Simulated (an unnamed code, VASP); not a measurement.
# KH2: VASP beside the unnamed code

```
K H
1.0
     1.92894    1.11368    4.20606
    -1.92894    1.11368    4.20606
     0.00000   -2.22735    4.20606
K H
1 2
Direct
  0.00000 0.00000 0.00000
  0.80556 0.80556 0.80556
  0.19444 0.19444 0.19444
```

Alike in both runs: functional PBE; k mesh 6 × 6 × 6; occupations gaussian, width 0.1 eV; no spin polarisation.

The unnamed code relaxed the structure, and its values are those at the end. VASP's run is a single point on that final structure, the one shown.

|  | VASP | unnamed code |
| --- | --- | --- |
| version | VASP 6.6.1 | unnamed code |
| potentials or method | VASP PAW PBE potentials, release 64 (K_sv, H) | scalar-relativistic, plane waves, PAW |
| plane-wave cutoff (eV) | 520 | 420 |
| valence electrons in the cell | 11 | 11 |

|  | VASP | unnamed code | unnamed code less VASP |
| --- | --- | --- | --- |
| gap on the k mesh at the Fermi level (eV) | none | none | - |
| pressure (GPa) | -0.1 | -0.1 | +0.02 |

A gap of «none» marks a metal or a gap that the smearing closes. The functional is the same, so the differences come from potentials, cutoffs and numerics.

Run times:

- unnamed code: 13 s of wall time on 1 thread of an Arm Neoverse V1, started by `dft run input.yaml --threads 1 --pin off --max-ram 2560MiB --backend cpu --events-out ev --progress --plain --runs-dir out`.

Each run was timed once on a host shared with other jobs, which can slow it. The unnamed code's time covers its whole relaxation, of 10 steps. The unnamed code was a development build.
